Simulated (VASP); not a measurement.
Write the native input for VASP 6.6.1 that does the following.

```yaml
Task: single point
Functional: LDA
Potentials_or_basis: VASP PAW LDA potentials, release 64 (Pt, Se)
Cutoff: 500 eV
k_mesh: 6 × 6 × 6
Occupations: gaussian, width 0.05 eV
Spin: collinear spin
Starting_moments: "[0.17, 0.0] μB"
Hubbard_terms: Pt d U = 2.0 eV
Dipole_correction: no
Further_INCAR_settings: ALGO = Normal; EDIFF = 1e-06; NBANDS = 19
```

The structure of PtSe lies in POSCAR:

```
PtSe
1.0
    0.0000000000      2.7984111300      2.7984111300
    2.7984111300      0.0000000000      2.7984111300
    2.7984111300      2.7984111300      0.0000000000
Pt Se
1 1
Direct
    0.5000000000      0.5000000000      0.5000000000
    0.0000000000      0.0000000000      0.0000000000
```

These files were run (other wordings do the same):

INCAR

```
SYSTEM = PtSe
PREC = Accurate
ENCUT = 500
EDIFF = 1E-6
ISMEAR = 0
SIGMA = 0.05
LREAL = .False.
LASPH = .True.
NELM = 200
ALGO = Normal
ISIF = 2
LWAVE = .False.
LCHARG = .True.
ISPIN = 2
MAGMOM = 0.17 0
LORBIT = 11
LMAXMIX = 4
LDAU = .True.
LDAUTYPE = 2
LDAUL = 2 -1
LDAUU = 2 0
LDAUJ = 0 0
LDAUPRINT = 1
GGA = CA
LELF = .True.
LVHAR = .True.
NBANDS = 19
GGA_COMPAT = .False.
```

KPOINTS

```
regular mesh
0
Gamma
  6 6 6
  0 0 0
```

Potentials or basis: VASP PAW LDA potentials, release 64 (Pt, Se).

Run with:

```console
$ cat potpaw_LDA.64/Pt/POTCAR potpaw_LDA.64/Se/POTCAR > POTCAR
$ mpirun -np 1 vasp_std > vasp.out
```

Results of the run:

```yaml
Pressure: -21.6 GPa
Band_gap_on_the_k_mesh: zero (filled and empty bands overlap)
Net_moment: 0.01 μB per cell
Valence_electrons_inside_the_program's_atomic_spheres: Pt 9.04; Se 3.62
```

Caveat: the cell stands under tension; spin-orbit coupling is left out, which moves the levels of the heavy elements.

Run time: 22 s on 1 thread of Intel Xeon 8481C, with other jobs on the host, peak memory 0.17 GiB.
